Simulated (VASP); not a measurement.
# TaN (P-6m2) in VASP: notebook, part 2 of 2

VASP 6.6.1. Earlier steps stand in the parts before.

## (3) Electric field gradients, PBEsol (11.42 Å³/atom)

This run uses another cell than the first one, of 11.42 Å³/atom.

File INCAR:

```
PREC     = Accurate       # precision mode
ENCUT    = 520            # plane-wave cutoff, eV
EDIFF    = 1E-8           # SCF threshold, eV
ISMEAR   = -1             # smearing method
SIGMA    = 0.02           # smearing width, eV
LREAL    = F              # projectors in reciprocal space
LASPH    = T              # aspherical terms in the spheres
NELM     = 120            # most SCF steps
ALGO     = Normal         # electronic algorithm
ISIF     = 2              # what is computed and relaxed
LWAVE    = F              # write WAVECAR
LCHARG   = F              # write CHGCAR
GGA      = PS             # functional
LEFG     = T            
NBANDS   = 15             # bands
GGA_COMPAT= F
```

File KPOINTS:

```
Automatic mesh
0
Gamma
  12 12 10
```

File POSCAR:

```
TaN
1.0
    2.9956213083      0.0000000000      0.0000000000
   -1.4978106541      2.5942841531      0.0000000000
    0.0000000000      0.0000000000      2.9395437670
Ta N
1 1
Direct
    0.3333333333      0.6666666667      0.5000000000
    0.0000000000      0.0000000000      0.0000000000
```

Potentials or basis: VASP PAW PBE potentials, release 64 (Ta_pv, N).

Launch:

```
> cat potpaw_PBE.64/Ta_pv/POTCAR potpaw_PBE.64/N/POTCAR > POTCAR
> mpirun -np 1 vasp_std > vasp.out
```

OUTCAR:

```text
PREC = Accurate
   ENCUT = 520
   EDIFF = 1E-8
   ISMEAR = -1
   LREAL = F
   LASPH = T
   NELM = 120
   ISIF = 2
   GGA = PS

 ion  position               nearest neighbor table
   1  0.333  0.667  0.500-   2 2.27   2 2.27   2 2.27   2 2.27   2 2.27   2 2.27
   2  0.000  0.000  0.000-   1 2.27   1 2.27   1 2.27   1 2.27   1 2.27   1 2.27

  LATTYP: Found a hexagonal cell.
 ALAT       =     2.9956213083
 C/A-ratio  =     0.9812801634

  Lattice vectors:

 A1 = (   2.9956213083,   0.0000000000,   0.0000000000)
 A2 = (  -1.4978106541,   2.5942841531,   0.0000000000)
 A3 = (   0.0000000000,   0.0000000000,   2.9395437670)

Analysis of symmetry for initial positions (statically):
=====================================================================
 Subroutine PRICEL returns:
 Original cell was already a primitive cell.

 Routine SETGRP: Setting up the symmetry group for a
 hexagonal supercell.

 Subroutine GETGRP returns: Found 12 space group operations
 (whereof 12 operations were pure point group operations)
 out of a pool of 24 trial point group operations.

The static configuration has the point symmetry D_3h.

Analysis of symmetry for dynamics (positions and initial velocities):
=====================================================================
 Subroutine PRICEL returns:
 Original cell was already a primitive cell.

 Routine SETGRP: Setting up the symmetry group for a
 hexagonal supercell.

 Subroutine GETGRP returns: Found 12 space group operations
 (whereof 12 operations were pure point group operations)
 out of a pool of 24 trial point group operations.

The dynamic configuration has the point symmetry D_3h.

 Subroutine INISYM returns: Found 12 space group operations
 (whereof 12 operations are pure point group operations),
 and found     1 'primitive' translations

----------------------------------------------------------------------------------------

                                     Primitive cell

  volume of cell :      22.8446

  direct lattice vectors                    reciprocal lattice vectors
     2.995621308  0.000000000  0.000000000     0.333820566  0.192731394  0.000000000
    -1.497810654  2.594284153  0.000000000     0.000000000  0.385462787  0.000000000
     0.000000000  0.000000000  2.939543767     0.000000000  0.000000000  0.340188845

  length of vectors
     2.995621308  2.995621308  2.939543767     0.385462787  0.385462787  0.340188845

  position of ions in fractional coordinates (direct lattice)
     0.333333333  0.666666667  0.500000000
     0.000000000  0.000000000  0.000000000

  ion indices of the primitive-cell ions
   primitive index   ion index
                 1           1
                 2           2

----------------------------------------------------------------------------------------

 KPOINTS: Automatic mesh

Automatic generation of k-mesh.
 Grid dimensions read from file:
 generate k-points for:   12   12   10

 Generating k-lattice:

[... 80 lines left out ...]
     AMIX     =   0.40;   BMIX     =  1.00
     AMIX_MAG =   1.60;   BMIX_MAG =  1.00
  volume/ion in A,a.u.               =      11.42        77.08
  Fermi-wavevector in a.u.,A,eV,Ry     =   1.453851  2.747381 28.758417  2.113684
  Thomas-Fermi vector in A             =   2.571070
   LORBIT       =      0    0 simple, 1 ext, 2 COOP (PROOUT), +10 PAW based schemes
   GGA     = PS    functional components
   LHFCALC =     F    Hartree Fock is set to
   AEXX    =    0.0000 exact exchange contribution
   IVDW    =     0    specifies the selected vdW correction
   LEPSILON=     F    determine dielectric tensor
   LRPA    =     F    only Hartree local field effects (RPA)
 non-spin polarized calculation
  energy-cutoff  :      520.00
  volume of cell :       22.84
 maximum number of plane-waves:       634
 NGX is ok and might be reduce to    24

 number of electron      16.0000000 magnetization

 Free energy of the ion-electron system (eV)
  ---------------------------------------------------
  ext. energy  EPLUGINS =         0.00000000
  ---------------------------------------------------
  free energy    TOTEN  =       -23.69563434 eV

  energy without entropy =      -23.69553123  energy(sigma->0) =      -23.69558279

 E-fermi :   7.5867     XC(G=0): -13.1898

 val. band max:        7.4822535667   @ k =   0.0000   0.0000   0.4000
 cond. band min:       7.6284943607   @ k =   0.3333   0.3333   0.0000
 fundamental gap:      0.1462407940
 Fermi energy:         7.5867245593

 k-point     1 :       0.0000    0.0000    0.0000
  band No.  band energies     occupation
      1     -27.4571      2.00000
      2     -27.2162      2.00000
      3     -27.2162      2.00000
      4      -9.8011      2.00000
      5       3.1832      2.00000
      6       3.1832      2.00000
      7       3.5285      2.00000
      8       4.6606      2.00000
      9       9.2746      0.00000
     10      10.8288      0.00000
     11      10.8288      0.00000
     12      11.1460      0.00000
     13      11.1460      0.00000
     14      20.1201      0.00000
[... 401 lines left out ...]
      2     -27.4396      2.00000
      3     -27.3539      2.00000
      4      -8.2048      2.00000
      5       0.2534      2.00000
      6       2.7018      2.00000
      7       3.9992      2.00000
      8       4.9352      2.00000
      9       9.9481      0.00000
     10      10.2325      0.00000
     11      11.6487      0.00000
     12      12.1262      0.00000
     13      13.9988      0.00000
     14      19.9649      0.00000
     15      20.6667      0.00000

 [... further k-points ...]

------------------------ aborting loop because EDIFF is reached ----------------------------------------

  FORCE on cell =-STRESS in cart. coord.  units (eV):
  Direction    XX          YY          ZZ          XY          YZ          ZX
  --------------------------------------------------------------------------------------
  -------------------------------------------------------------------------------------
  Total       -3.0105548     -3.0105548     -3.3233006     -0.0000000     -0.0000000     -0.0000000
  in kB     -211.1410778   -211.1410778   -233.0750718     -0.0000000     -0.0000000     -0.0000000
  external PRESSURE =    -218.4524091 kB  Pullay stress =       0.0000000 kB

 VOLUME and BASIS-vectors are now :
 -----------------------------------------------------------------------------
  energy-cutoff  :      520.00
  volume of cell :       22.84
      direct lattice vectors                 reciprocal lattice vectors
     2.995621308  0.000000000  0.000000000     0.333820566  0.192731394  0.000000000
    -1.497810654  2.594284153  0.000000000     0.000000000  0.385462787  0.000000000
     0.000000000  0.000000000  2.939543767     0.000000000  0.000000000  0.340188845

 POSITION                                       TOTAL-FORCE (eV/Angst)
 -----------------------------------------------------------------------------------
     -0.00000      1.72952      1.46977         0.000000      0.000000      0.000000
      0.00000      0.00000      0.00000        -0.000000      0.000000      0.000000
 -----------------------------------------------------------------------------------
    total drift:                                0.000000     -0.000000     -0.000000

  FREE ENERGIE OF THE ION-ELECTRON SYSTEM (eV)
  ---------------------------------------------------
  free  energy   TOTEN  =       -23.6956343411 eV

  energy  without entropy=      -23.6955312326  energy(sigma->0) =      -23.69558279

 Electric field gradients (V/A^2)
---------------------------------------------------------------------
 ion       V_xx      V_yy      V_zz      V_xy      V_xz      V_yz
---------------------------------------------------------------------
   1     -13.079   -13.079    26.158     0.000     0.000    -0.000
   2      -0.610    -0.609     1.219     0.001    -0.000     0.000
---------------------------------------------------------------------

 Electric field gradients after diagonalization (V/A^2)
 (convention: |V_zz| > |V_xx| > |V_yy|)
----------------------------------------------------------------------
 ion       V_xx      V_yy      V_zz     asymmetry (V_yy - V_xx)/ V_zz
----------------------------------------------------------------------
   1     -13.079   -13.079    26.158       0.000
   2      -0.611    -0.609     1.219       0.002
----------------------------------------------------------------------

           NMR quadrupolar parameters

 Cq : quadrupolar parameter    Cq=e*Q*V_zz/h
 eta: asymmetry parameters     (V_yy - V_xx)/ V_zz
 Q  : nuclear electric quadrupole moment in mb (millibarn)
----------------------------------------------------------------------
 ion       Cq(MHz)       eta       Q (mb)
----------------------------------------------------------------------
   1       0.063       0.000       1.000
   2       0.003       0.002       1.000
----------------------------------------------------------------------
```

Wall time 32 s (1 thread of Intel Xeon 8481C, shared host); peak memory 0.17 GiB.

What came out:

```
Free energy                             : -23.6956 eV
Pressure                                : -21.8 GPa
Band gap on the k mesh                  : zero (bands 8 and 9 overlap by 0.46 eV)
Largest electric field gradient by atom : Ta +26.2; N +1.2 V/Å²
```

Stress tensor (GPa, compression positive):
```
-21.11   0.00   0.00
  0.00 -21.11   0.00
  0.00   0.00 -23.31
```

Levels at points of the mesh, in eV from the Fermi level:
| k point | band 4 | band 5 | band 6 | band 7 | band 8 | band 9 | band 10 | band 11 | band 12 | band 13 |
| --- | --- | --- | --- | --- | --- | --- | --- | --- | --- | --- |
| (0.00, 0.00, 0.00) | -17.39 | -4.40 | -4.40 | -4.06 | -2.93 | 1.69 | 3.24 | 3.24 | 3.56 | 3.56 |
| (0.50, 0.00, 0.00) | -15.28 | -8.08 | -5.01 | -3.36 | -3.15 | 2.66 | 3.61 | 4.78 | 4.79 | 6.77 |
| (0.00, 0.00, 0.50) | -15.01 | -9.12 | -3.64 | -3.64 | -0.18 | -0.18 | 2.17 | 3.03 | 3.03 | 7.54 |
| (0.50, 0.00, 0.50) | -15.46 | -7.10 | -6.06 | -5.46 | -0.54 | 3.66 | 4.83 | 5.47 | 6.46 | 9.26 |

Electric field gradients, principal values (V/Å²):
```tsv
atom	least	middle	greatest (by size)
1 Ta	-13.079	-13.079	26.158
2 N	-0.609	-0.611	1.219
```

Caveat: the cell stands under tension; without QUAD_EFG the Cq values of the log hold for a quadrupole moment of 1 mb, not for the nuclei; the PAW data sets were made with another functional, which shifts forces and pressure a little; spin-orbit coupling is left out, which moves the levels of the heavy elements.

The gap in the log of VASP goes by the Fermi energy; the results here count the filled bands.